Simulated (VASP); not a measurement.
# K2NiO2 (I4/mmm) in VASP: single point with LDA

Aim: the single point of K2NiO2 with LDA.

Program: VASP 6.6.1. These are calculated values, not measurements. Logs are shortened: lines on timing, memory, paths and dates and some standing lists are left out, and cuts for length are marked.

**1. The cell of the first run**

The structure is tetragonal, space group I4/mmm (No. 139). The conventional cell has a = 3.962 Å, b = 3.962 Å, c = 12.870 Å, α = 90.00°, β = 90.00°, γ = 90.00°. K (site symmetry 4mm) has 5 O at 2.72 to 2.82 Å and 4 Ni at 3.46 Å and 4 K at 3.68 Å within 3.7 Å. Within 2.2 Å of Ni (site symmetry 4/mmm) lie 2 O at 1.69 Å. Within 2.2 Å of O (site symmetry 4mm) lie 1 Ni at 1.69 Å.

**2. Single point, LDA**

Contents of POSCAR:

```
K2NiO2
1.0
    0.0000000000      3.9624420000      0.0000000000
    3.9624420000      0.0000000000      0.0000000000
    1.9812210000      1.9812210000     -6.4348580000
K Ni O
2 1 2
Direct
    0.6574000000      0.6574000000      0.6852000000
    0.3426000000      0.3426000000      0.3148000000
    0.0000000000      0.0000000000      0.0000000000
    0.8686000000      0.8686000000      0.2628000000
    0.1314000000      0.1314000000      0.7372000000
```

Contents of INCAR.step1:

```
SYSTEM = K2NiO2
PREC     = Accurate       ! precision mode
ENCUT    = 520            ! plane-wave cutoff, eV
EDIFF    = 1E-6           ! SCF threshold, eV
ISMEAR   = -1             ! smearing method
SIGMA    = 0.1            ! smearing width, eV
LREAL    = .FALSE.        ! projectors in reciprocal space
LASPH    = .TRUE.         ! aspherical terms in the spheres
NELM     = 120            ! most SCF steps
ALGO     = Normal         ! electronic algorithm
ISIF     = 2              ! what is computed and relaxed
LWAVE    = .FALSE.        ! write WAVECAR
LCHARG   = .TRUE.         ! write CHGCAR
LMAXMIX  = 4              ! l up to which the mixer works
NBANDS   = 28             ! bands
GGA_COMPAT= .FALSE.      
NEDOS    = 2001           ! points of the DOS
LORBIT   = 11             ! projections on sites
```

Contents of KPOINTS.step1:

```
regular mesh
0
G
  9 9 9
  0 0 0
```

Contents of INCAR.step2:

```
SYSTEM = K2NiO2
PREC     = Accurate       ! precision mode
ENCUT    = 520            ! plane-wave cutoff, eV
EDIFF    = 1E-6           ! SCF threshold, eV
ISMEAR   = -5             ! smearing method
SIGMA    = 0.1            ! smearing width, eV
LREAL    = .FALSE.        ! projectors in reciprocal space
LASPH    = .TRUE.         ! aspherical terms in the spheres
NELM     = 120            ! most SCF steps
ALGO     = Normal         ! electronic algorithm
ISIF     = 2              ! what is computed and relaxed
LWAVE    = .FALSE.        ! write WAVECAR
LCHARG   = .FALSE.        ! write CHGCAR
LMAXMIX  = 4              ! l up to which the mixer works
LORBIT   = 10             ! projections on sites
NBANDS   = 28             ! bands
NEDOS    = 2001           ! points of the DOS
ICHARG   = 11             ! starting density
GGA_COMPAT= .FALSE.
```

Contents of KPOINTS.step2:

```
regular mesh
0
G
  14 14 14
  0 0 0
```

Potentials or basis: VASP PAW LDA potentials, release 64 (K_sv, Ni, O).

Started as:

```sh
> cat potpaw_LDA.64/K_sv/POTCAR potpaw_LDA.64/Ni/POTCAR potpaw_LDA.64/O/POTCAR > POTCAR
> cp INCAR.step1 INCAR
> cp KPOINTS.step1 KPOINTS
> mpirun -np 1 vasp_std > vasp.out
> cp INCAR.step2 INCAR
> cp KPOINTS.step2 KPOINTS
> mpirun -np 1 vasp_std > vasp.out
```

OUTCAR:

```text
SYSTEM = K2NiO2
   PREC = Accurate
   ENCUT = 520
   EDIFF = 1E-6
   ISMEAR = -5
   LREAL = .FALSE.
   LASPH = .TRUE.
   NELM = 120
   ISIF = 2
   LORBIT = 10
   ICHARG = 11

 ion  position               nearest neighbor table
   1  0.657  0.657  0.685-   4 2.72   5 2.82   5 2.82   5 2.82   5 2.82   2 3.68   2 3.68   2 3.68
                             2 3.68
   2  0.343  0.343  0.315-   5 2.72   4 2.82   4 2.82   4 2.82   4 2.82   1 3.68   1 3.68   1 3.68
                             1 3.68
   3  0.000  0.000  0.000-   4 1.69   5 1.69
   4  0.869  0.869  0.263-   3 1.69   1 2.72   2 2.82   2 2.82   2 2.82   2 2.82
   5  0.131  0.131  0.737-   3 1.69   2 2.72   1 2.82   1 2.82   1 2.82   1 2.82

  LATTYP: Found a body centered tetragonal cell.
 ALAT       =     3.9624420000
 C/A-ratio  =     3.2479253955

  Lattice vectors:

 A1 = (  -1.9812210000,   1.9812210000,   6.4348580000)
 A2 = (   1.9812210000,  -1.9812210000,   6.4348580000)
 A3 = (   1.9812210000,   1.9812210000,  -6.4348580000)

Analysis of symmetry for initial positions (statically):
=====================================================================
 Subroutine PRICEL returns:
 Original cell was already a primitive cell.

 Routine SETGRP: Setting up the symmetry group for a
 body centered tetragonal supercell.

 Subroutine GETGRP returns: Found 16 space group operations
 (whereof 16 operations were pure point group operations)
 out of a pool of 16 trial point group operations.

The static configuration has the point symmetry D_4h.

Analysis of symmetry for dynamics (positions and initial velocities):
=====================================================================
 Subroutine PRICEL returns:
 Original cell was already a primitive cell.

 Routine SETGRP: Setting up the symmetry group for a
 body centered tetragonal supercell.

 Subroutine GETGRP returns: Found 16 space group operations
 (whereof 16 operations were pure point group operations)
 out of a pool of 16 trial point group operations.

The dynamic configuration has the point symmetry D_4h.

 Subroutine INISYM returns: Found 16 space group operations
 (whereof 16 operations are pure point group operations),
 and found     1 'primitive' translations

----------------------------------------------------------------------------------------

                                     Primitive cell

  volume of cell :     101.0334

  direct lattice vectors                    reciprocal lattice vectors
     0.000000000  3.962442000  0.000000000     0.000000000  0.252369625  0.077701792
     3.962442000  0.000000000  0.000000000     0.252369625  0.000000000  0.077701792
     1.981221000  1.981221000 -6.434858000     0.000000000  0.000000000 -0.155403585

  length of vectors
     3.962442000  3.962442000  7.018395171     0.264060591  0.264060591  0.155403585

  position of ions in fractional coordinates (direct lattice)
     0.657400000  0.657400000  0.685200000
     0.342600000  0.342600000  0.314800000
     0.000000000  0.000000000  0.000000000
     0.868600000  0.868600000  0.262800000
     0.131400000  0.131400000  0.737200000

  ion indices of the primitive-cell ions
   primitive index   ion index
                 1           1
                 2           2
                 3           3
                 4           4
                 5           5

----------------------------------------------------------------------------------------

 KPOINTS: regular mesh

Automatic generation of k-mesh.
 Grid dimensions read from file:
 generate k-points for:   14   14   14

 Generating k-lattice:

  Cartesian coordinates                     Fractional coordinates (reciprocal lattice)
     0.000000000  0.018026402  0.005550128     0.071428571  0.000000000 -0.000000000
     0.018026402  0.000000000  0.005550128     0.000000000  0.071428571 -0.000000000
     0.000000000  0.000000000 -0.011100256     0.000000000  0.000000000  0.071428571

  Length of vectors
     0.018861471  0.018861471  0.011100256

  Shift w.r.t. Gamma in fractional coordinates (k-lattice)
     0.000000000  0.000000000  0.000000000

 TETIRR: Found   7833 inequivalent tetrahedra from    16464

 Subroutine IBZKPT returns following result:
 ===========================================

 Found    244 irreducible k-points:

 Following reciprocal coordinates:
            Coordinates               Weight
  0.000000  0.000000  0.000000      1.000000
  0.071429  0.000000 -0.000000      8.000000
  0.142857  0.000000  0.000000      8.000000
  0.214286  0.000000 -0.000000      8.000000
  0.285714  0.000000  0.000000      8.000000
  0.357143  0.000000 -0.000000      8.000000
[... 16 lines left out ...]
  0.214286  0.142857  0.000000     16.000000
  0.285714  0.142857  0.000000     16.000000
 [... further k-points ...]
   k-points           NKPTS =    244   k-points in BZ     NKDIM =    244   number of bands    NBANDS=     28
   number of dos      NEDOS =   2001   number of ions     NIONS =      5
   total plane-waves  NPLWV =  48600
   dimension x,y,z NGX =    30 NGY =   30 NGZ =   54
   dimension x,y,z NGXF=    60 NGYF=   60 NGZF=  108
   ions per type =               2   1   2
   NGX,Y,Z   is equivalent  to a cutoff of  12.59, 12.59, 12.79 a.u.
   NGXF,Y,Z  is equivalent  to a cutoff of  25.17, 25.17, 25.58 a.u.
 SYSTEM =  K2NiO2
   PREC   = accura    normal or accurate (medium, high low for compatibility)
   ISTART =      0    job   : 0-new  1-cont  2-samecut
   ICHARG =     11    charge: 1-file 2-atom 10-const
   ISPIN  =      1    spin polarized calculation?
   LNONCOLLINEAR =      F non collinear calculations
   LSORBIT =      F    spin-orbit coupling
   LASPH  =      T    aspherical Exc in radial PAW
   ENCUT  =  520.0 eV  38.22 Ry    6.18 a.u.   7.37  7.37 13.05*2*pi/ulx,y,z
   NELM   =    120;   NELMIN=  2; NELMDL=  0     # of ELM steps
   EDIFF  = 0.1E-05   stopping-criterion for ELM
   LREAL  =      F    real-space projection
   EDIFFG = 0.1E-04   stopping-criterion for IOM
   NSW    =      0    number of steps for IOM
   IBRION =     -1    ionic relax: 0-MD 1-quasi-New 2-CG
   NFREE  =      0    steps in history (QN), initial steepest desc. (CG)
   ISIF   =      2    stress and relaxation
   ISYM   =      2    0-nonsym 1-usesym 2-fastsym
   POTIM  = 0.5000    time-step for ionic-motion
   TEBEG  =    0.0;   TEEND  =   0.0 temperature during run
   PSTRESS=    0.0 pullay stress
   NELECT =      40.0000    total number of electrons
   NUPDOWN=      -1.0000    fix difference up-down
   EMIN   =  10.00;   EMAX   =-10.00  energy-range for DOS
   EFERMI =   0.00;   METHOD = LEGACY
   ISMEAR =    -5;   SIGMA  =   0.10  broadening in eV -4-tet -1-fermi 0-gaus
   EFERMI_NEDOS =   21; number of points for ismear=-14 and -15
   IALGO  =     38    algorithm
   IMIX   =      4    mixing-type and parameters
     AMIX     =   0.40;   BMIX     =  1.00
     AMIX_MAG =   1.60;   BMIX_MAG =  1.00
  volume/ion in A,a.u.               =      20.21       136.36
  Fermi-wavevector in a.u.,A,eV,Ry     =   1.202098  2.271636 19.660959  1.445040
  Thomas-Fermi vector in A             =   2.337889
   LORBIT       =     10    0 simple, 1 ext, 2 COOP (PROOUT), +10 PAW based schemes
   GGA     = CA    functional components
   LHFCALC =     F    Hartree Fock is set to
   AEXX    =    0.0000 exact exchange contribution
   IVDW    =     0    specifies the selected vdW correction
   LEPSILON=     F    determine dielectric tensor
   LRPA    =     F    only Hartree local field effects (RPA)
 non-spin polarized calculation
 Fermi weights with tetrahedron method with Bloechl corrections
  energy-cutoff  :      520.00
  volume of cell :      101.03
 maximum number of plane-waves:      2764
 NGX is ok and might be reduce to    30

 number of electron      40.0000001 magnetization

 Free energy of the ion-electron system (eV)
  ---------------------------------------------------
  ext. energy  EPLUGINS =         0.00000000
  ---------------------------------------------------
  free energy    TOTEN  =       -25.38589408 eV

  energy without entropy =      -25.38589408  energy(sigma->0) =      -25.38589408

 E-fermi :   0.5475     XC(G=0):  -9.1313

 val. band max:        0.5488762187   @ k =  -0.1429   0.1429   0.0000
 cond. band min:       0.5455763695   @ k =  -0.4286   0.2857   0.0714
 fundamental gap:     -0.0032998492
 Fermi energy:         0.5474542931

 k-point     1 :       0.0000    0.0000    0.0000
  band No.  band energies     occupation
      1     -28.4403      2.00000
      2     -28.3642      2.00000
      3     -16.6556      2.00000
      4     -16.1738      2.00000
      5     -12.4216      2.00000
      6     -12.1560      2.00000
[... 20 lines left out ...]
     27       8.1524      0.00000
     28       8.2059      0.00000

 k-point     2 :       0.0714    0.0000   -0.0000
  band No.  band energies     occupation
      1     -28.4385      2.00000
      2     -28.3642      2.00000
      3     -16.6595      2.00000
      4     -16.1772      2.00000
      5     -12.4168      2.00000
      6     -12.1538      2.00000
[... 20 lines left out ...]
     27       8.0483      0.00000
     28       8.1393      0.00000

 k-point     3 :       0.1429    0.0000    0.0000
  band No.  band energies     occupation
      1     -28.4333      2.00000
      2     -28.3647      2.00000
      3     -16.6709      2.00000
      4     -16.1866      2.00000
      5     -12.4028      2.00000
      6     -12.1480      2.00000
[... 20 lines left out ...]
     27       7.9701      0.00000
     28       8.0164      0.00000

 k-point     4 :       0.2143    0.0000   -0.0000
  band No.  band energies     occupation
      1     -28.4253      2.00000
      2     -28.3657      2.00000
      3     -16.6873      2.00000
      4     -16.2003      2.00000
      5     -12.3797      2.00000
      6     -12.1406      2.00000
[... 578 lines left out ...]
     27       7.7390      0.00000
     28       8.0340      0.00000

 k-point    23 :       0.2143    0.1429    0.0000
  band No.  band energies     occupation
      1     -28.4186      2.00000
      2     -28.3663      2.00000
      3     -16.6926      2.00000
      4     -16.1962      2.00000
      5     -12.3469      2.00000
      6     -12.2222      2.00000
[... 20 lines left out ...]
     27       7.8194      0.00000
     28       8.1015      0.00000

 k-point    24 :       0.2857    0.1429    0.0000
  band No.  band energies     occupation
      1     -28.4093      2.00000
      2     -28.3681      2.00000
      3     -16.7033      2.00000
      4     -16.2040      2.00000
      5     -12.3142      2.00000
      6     -12.2278      2.00000
[... 20 lines left out ...]
     27       7.9170      0.00000
     28       8.3393      0.00000

 [... further k-points ...]
[... 5 lines left out ...]
  --------------------------------------------------------------------------------------
  -------------------------------------------------------------------------------------
  Total       -1.7742729     -1.7742729     -3.4486586      0.0000000     -0.0000000      0.0000000
  in kB      -28.1362493    -28.1362493    -54.6884958      0.0000000     -0.0000000      0.0000000
  external PRESSURE =     -36.9869981 kB  Pullay stress =       0.0000000 kB

 VOLUME and BASIS-vectors are now :
 -----------------------------------------------------------------------------
  energy-cutoff  :      520.00
  volume of cell :      101.03
      direct lattice vectors                 reciprocal lattice vectors
     0.000000000  3.962442000  0.000000000     0.000000000  0.252369625  0.077701792
     3.962442000  0.000000000  0.000000000     0.252369625  0.000000000  0.077701792
     1.981221000  1.981221000 -6.434858000     0.000000000  0.000000000 -0.155403585

 POSITION                                       TOTAL-FORCE (eV/Angst)
 -----------------------------------------------------------------------------------
      3.96244      3.96244     -4.40916         0.000000      0.000000     -0.193553
      1.98122      1.98122     -2.02569        -0.000000     -0.000000      0.193553
      0.00000      0.00000      0.00000         0.000000      0.000000      0.000000
      3.96244      3.96244     -1.69108        -0.000000     -0.000000      0.344984
      1.98122      1.98122     -4.74378         0.000000      0.000000     -0.344984
 -----------------------------------------------------------------------------------
    total drift:                                0.000000      0.000000     -0.000000

  FREE ENERGIE OF THE ION-ELECTRON SYSTEM (eV)
  ---------------------------------------------------
  free  energy   TOTEN  =       -25.3858940783 eV

  energy  without entropy=      -25.3858940783  energy(sigma->0) =      -25.38589408

 total charge

# of ion       s       p       d       tot
------------------------------------------
    1        1.959   5.561   0.036   7.557
    2        1.959   5.561   0.036   7.557
    3        0.622   0.601   8.286   9.509
    4        1.558   3.333   0.000   4.891
    5        1.558   3.333   0.000   4.891
--------------------------------------------------
tot          7.656  18.389   8.358  34.403
```

Wall time 15 min (1 thread of Intel Xeon 8259CL, shared host); peak memory 0.69 GiB.

What came out:

* Valence electrons inside the program's atomic spheres: K 7.56; Ni 9.51; O 4.89

Caveat: the run has no spin polarisation; tetrahedron occupations give inexact forces and stress in metals. Spin polarisation is off, so any magnetic state and its effect on volume and gap are missing.
